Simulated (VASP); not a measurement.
# Al3Cu2 (P-3m1) in VASP: notebook, part 2 of 2

VASP 6.6.1. The steps go on from the part before.

## 3. Single point, r2SCAN (strain -0.080 along x and y, -0.040 along z)

File POSCAR:

```
Al3Cu2
1.0
    3.7736668406      0.0000000000      0.0000000000
   -1.8868334203      3.2680913494      0.0000000000
    0.0000000000      0.0000000000      4.7902669367
Al Cu
3 2
Direct
    0.0000000000      0.0000000000      0.0000000000
    0.3333333333      0.6666666667      0.3501725384
    0.6666666667      0.3333333333      0.6498274616
    0.3333333333      0.6666666667      0.8401683181
    0.6666666667      0.3333333333      0.1598316819
```

File INCAR.step1:

```
SYSTEM = Al3Cu2
PREC     = Accurate       ! precision mode
ENCUT    = 520            ! plane-wave cutoff, eV
ISMEAR   = 0              ! smearing method
SIGMA    = 0.15           ! smearing width, eV
LREAL    = .FALSE.        ! projectors in reciprocal space
LASPH    = .TRUE.         ! aspherical terms in the spheres
NELM     = 80             ! most SCF steps
NBANDS   = 24             ! bands
GGA      = PE             ! functional
ALGO     = Normal         ! electronic algorithm
EDIFF    = 1E-4           ! SCF threshold, eV
LWAVE    = .TRUE.         ! write WAVECAR
LCHARG   = .FALSE.        ! write CHGCAR
```

File INCAR.step2:

```
SYSTEM = Al3Cu2
PREC     = Accurate       ! precision mode
ENCUT    = 520            ! plane-wave cutoff, eV
EDIFF    = 1E-6           ! SCF threshold, eV
ISMEAR   = 0              ! smearing method
SIGMA    = 0.15           ! smearing width, eV
LREAL    = .FALSE.        ! projectors in reciprocal space
LASPH    = .TRUE.         ! aspherical terms in the spheres
NELM     = 80             ! most SCF steps
ALGO     = Normal         ! electronic algorithm
ISIF     = 2              ! what is computed and relaxed
LWAVE    = .FALSE.        ! write WAVECAR
LCHARG   = .FALSE.        ! write CHGCAR
METAGGA  = R2SCAN         ! meta-GGA
LMIXTAU  = .TRUE.       
NBANDS   = 24             ! bands
ISTART   = 1
```

File KPOINTS:

```
regular mesh
0
G
  12 12 10
  0 0 0
```

Potentials or basis: VASP PAW PBE potentials, release 64 (Al, Cu).

Run with:

```bash
$ cat potpaw_PBE.64/Al/POTCAR potpaw_PBE.64/Cu/POTCAR > POTCAR
$ cp INCAR.step1 INCAR
$ mpirun -np 1 vasp_std > vasp.out
$ cp INCAR.step2 INCAR
$ mpirun -np 1 vasp_std > vasp.out
```

OUTCAR:

```text
SYSTEM = Al3Cu2
   PREC = Accurate
   ENCUT = 520
   EDIFF = 1E-6
   ISMEAR = 0
   LREAL = .FALSE.
   LASPH = .TRUE.
   NELM = 80
   ISIF = 2
   METAGGA = R2SCAN
   ISTART = 1

 ion  position               nearest neighbor table
   1  0.000  0.000  0.000-   4 2.31   5 2.31   5 2.31   4 2.31   5 2.31   4 2.31   2 2.75   3 2.75
                             2 2.75   3 2.75   3 2.75   2 2.75
   2  0.333  0.667  0.350-   4 2.35   5 2.36   5 2.36   5 2.36   4 2.44   3 2.61   3 2.61   3 2.61
                             1 2.75   1 2.75   1 2.75
[... 858 lines left out ...]
  --------------------------------------------------------------------------------------
  -------------------------------------------------------------------------------------
  Total       15.8438990     15.8438990     10.7016936      0.0000000     -0.0000000      0.0000000
  in kB      429.6899446    429.6899446    290.2322300      0.0000000     -0.0000000      0.0000000
  external PRESSURE =     383.2040397 kB  Pullay stress =       0.0000000 kB

 VOLUME and BASIS-vectors are now :
 -----------------------------------------------------------------------------
  energy-cutoff  :      520.00
  volume of cell :       59.08
      direct lattice vectors                 reciprocal lattice vectors
     3.773666841  0.000000000  0.000000000     0.264994246  0.152994499  0.000000000
    -1.886833420  3.268091349  0.000000000     0.000000000  0.305988999  0.000000000
     0.000000000  0.000000000  4.790266937     0.000000000  0.000000000  0.208756634

 POSITION                                       TOTAL-FORCE (eV/Angst)
 -----------------------------------------------------------------------------------
      0.00000      0.00000      0.00000         0.000000      0.000000      0.000000
     -0.00000      2.17873      1.67742         0.000000      0.000000      0.280826
      1.88683      1.08936      3.11285        -0.000000      0.000000     -0.280826
     -0.00000      2.17873      4.02463        -0.000000      0.000000     -0.101857
      1.88683      1.08936      0.76564         0.000000     -0.000000      0.101857
 -----------------------------------------------------------------------------------
    total drift:                               -0.000000      0.000000      0.000000

  FREE ENERGIE OF THE ION-ELECTRON SYSTEM (eV)
  ---------------------------------------------------
  free  energy   TOTEN  =       -41.4035132516 eV

  energy  without entropy=      -41.3941244857  energy(sigma->0) =      -41.39881887
```

Wall time 7.6 min (1 thread of AMD EPYC 9R45 (Zen 5), shared host); peak memory 0.29 GiB.

What came out:

- Free energy: -41.4035 eV
- Pressure: 38.3 GPa
- Largest force: 0.281 eV/Å
- Band gap on the k mesh: zero (an odd number of electrons rules out a gap without spin polarisation)

Forces on the atoms (eV/Å):
```
Al   0.000  0.000  0.000
Al   0.000  0.000  0.281
Al   0.000  0.000 -0.281
Cu   0.000  0.000 -0.102
Cu   0.000  0.000  0.102
```

Levels at points of the mesh, in eV from the Fermi level:
```tsv
k point	band 13	band 14	band 15	band 16	band 17	band 18
(0.00, 0.00, 0.00)	-4.49	-0.02	-0.02	1.92	1.92	4.54
(0.50, 0.00, 0.00)	-3.97	-3.59	-3.26	-0.85	0.32	1.05
(0.00, 0.00, 0.50)	1.28	1.48	1.48	1.63	1.63	2.80
(0.50, 0.00, 0.50)	-5.06	-4.19	-2.13	-0.11	1.23	1.98
```

Caveat: the cell differs from its parent crystal (strain -0.080 along x and y, -0.040 along z); the stress differs along the axes, from 29 to 43 GPa; the PAW data sets were made with another functional, which shifts forces and pressure a little.

## 4. Single point, r2SCAN (strain -0.080 along x and y, +0.000 along z)

POSCAR: that of step 3 with these lines changed.

```diff
@@ -4,3 +4,3 @@
    -1.8868334203      3.2680913494      0.0000000000
-    0.0000000000      0.0000000000      4.7902669367
+    0.0000000000      0.0000000000      4.9898613924
 Al Cu
```

File INCAR.step1:

```
PREC = Accurate ; ENCUT = 520
ISMEAR = 0 ; SIGMA = 0.15
LREAL = False ; LASPH = True
NELM = 100 ; NBANDS = 24
GGA = PE ; ALGO = Normal
EDIFF = 1E-4 ; LWAVE = True
LCHARG = False
```

File INCAR.step2:

```
PREC = Accurate ; ENCUT = 520
EDIFF = 1E-6 ; ISMEAR = 0
SIGMA = 0.15 ; LREAL = False
LASPH = True ; NELM = 100
ALGO = Normal ; ISIF = 2
LWAVE = False ; LCHARG = False
METAGGA = R2SCAN ; LMIXTAU = True
NBANDS = 24 ; ISTART = 1
```

File KPOINTS:

```
regular mesh
0
Gamma
  12 12 10
```

Run with:

```bash
$ cat potpaw_PBE.64/Al/POTCAR potpaw_PBE.64/Cu/POTCAR > POTCAR
$ cp INCAR.step1 INCAR
$ mpirun -np 1 vasp_std > vasp.out
$ cp INCAR.step2 INCAR
$ mpirun -np 1 vasp_std > vasp.out
```

Wall time 8.4 min (1 thread of AMD EPYC 9R45 (Zen 5), shared host); peak memory 0.3 GiB.

Results (log left out):

| Property | Result |
| --- | --- |
| Free energy | -41.7204 eV |
| Pressure | 28.8 GPa |
| Largest force | 0.273 eV/Å |
| Band gap on the k mesh | zero (an odd number of electrons rules out a gap without spin polarisation) |

Forces in eV/Å, atoms in the order of the input:
```
Al   0.000  0.000  0.000
Al   0.000  0.000  0.250
Al   0.000  0.000 -0.250
Cu   0.000  0.000 -0.273
Cu   0.000  0.000  0.273
```

Stress tensor (GPa, compression positive):
```
36.71  0.00  0.00
 0.00 36.71  0.00
 0.00  0.00 13.13
```

Levels at points of the mesh, in eV from the Fermi level:
```csv
k point,band 12,band 13,band 14,band 15,band 16,band 17,band 18,band 19
"(0.00, 0.00, 0.00)",-4.49,-4.41,0.33,0.33,2.18,2.18,4.69,4.91
"(0.50, 0.00, 0.00)",-4.81,-4.03,-3.33,-3.22,-1.06,0.06,1.19,3.16
"(0.00, 0.00, 0.50)",-4.88,0.82,1.75,1.75,1.82,1.82,2.14,3.57
"(0.50, 0.00, 0.50)",-4.96,-4.94,-4.10,-1.92,-0.03,1.35,2.12,4.80
```

Caveat: the cell differs from its parent crystal (strain -0.080 along x and y, +0.000 along z); the stress differs along the axes, from 13 to 37 GPa; the PAW data sets were made with another functional, which shifts forces and pressure a little.

## 5. Summary

```tsv
cell	gap on the mesh (eV)	pressure (GPa)	largest force (eV/Å)
a = 3.774, b = 3.774, c = 4.591 Å, angles 90.0, 90.0, 120.0°, 5 atoms	none	50.4	0.28
a = 3.774, b = 3.774, c = 4.790 Å, angles 90.0, 90.0, 120.0°, 5 atoms	none	38.3	0.28
a = 3.774, b = 3.774, c = 4.990 Å, angles 90.0, 90.0, 120.0°, 5 atoms	none	28.8	0.27
```

Alike in all rows: task single point; level r2SCAN; potentials or basis VASP PAW PBE potentials, release 64 (Al, Cu); no spin polarisation; k mesh 12 × 12 × 10; cutoff (eV) 520; smearing gaussian 0.15 eV.

Caveats: the PAW data sets were made with another functional, which shifts forces and pressure a little; the cell stands under pressure (at least some runs); the stress differs along the axes, from 29 to 43 GPa (at least some runs); the stress differs along the axes, from 13 to 37 GPa (at least some runs).

Total energies depend on the potentials used, so only differences within one code and one set of settings carry meaning.
